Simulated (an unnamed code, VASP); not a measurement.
**H3C2: VASP beside the unnamed code**

```
CELL_PARAMETERS angstrom
1.21819 0.70332 6.96041
-1.21819 0.70332 6.96041
0.00000 -1.40664 6.96041
ATOMIC_POSITIONS crystal
H 0.00000 0.00000 0.00000
H 0.25711 0.25711 0.25711
H 0.74289 0.74289 0.74289
C 0.38691 0.38691 0.38691
C 0.61309 0.61309 0.61309
```

Alike in both runs: functional PBE; k mesh 6 × 6 × 6; occupations gaussian, width 0.1 eV; no spin polarisation.

The unnamed code relaxed the structure, and its values are those at the end. VASP's run is a single point on that final structure, the one shown.

|  | VASP | unnamed code |
| --- | --- | --- |
| version | VASP 6.6.1 | unnamed code |
| potentials or method | VASP PAW PBE potentials, release 64 (H, C) | scalar-relativistic, plane waves, PAW |
| plane-wave cutoff (eV) | 520 | 420 |
| valence electrons in the cell | 11 | 11 |

```tsv
	VASP	unnamed code	unnamed code less VASP
gap on the k mesh at the Fermi level (eV)	none	none	-
pressure (GPa)	-0.3	-0.2	+0.11
rms of the force components (eV/Å)	0.003	0.003	-0.0005
```

A gap of «none» marks a metal or a gap that the smearing closes.

The k mesh is coarse, so the values compare programs but aren't converged.

Cost of the runs:

- unnamed code: 7.8 s of wall time on 1 thread of an Intel Xeon 6975P-C (Granite Rapids), started by `dft run input.yaml --threads 1 --pin off --max-ram 2560MiB --backend cpu --events-out ev --progress --plain --runs-dir out`.

Each run was timed once on a host shared with other jobs, which can slow it. The unnamed code's time covers its whole relaxation, of 13 steps. The unnamed code was a development build.
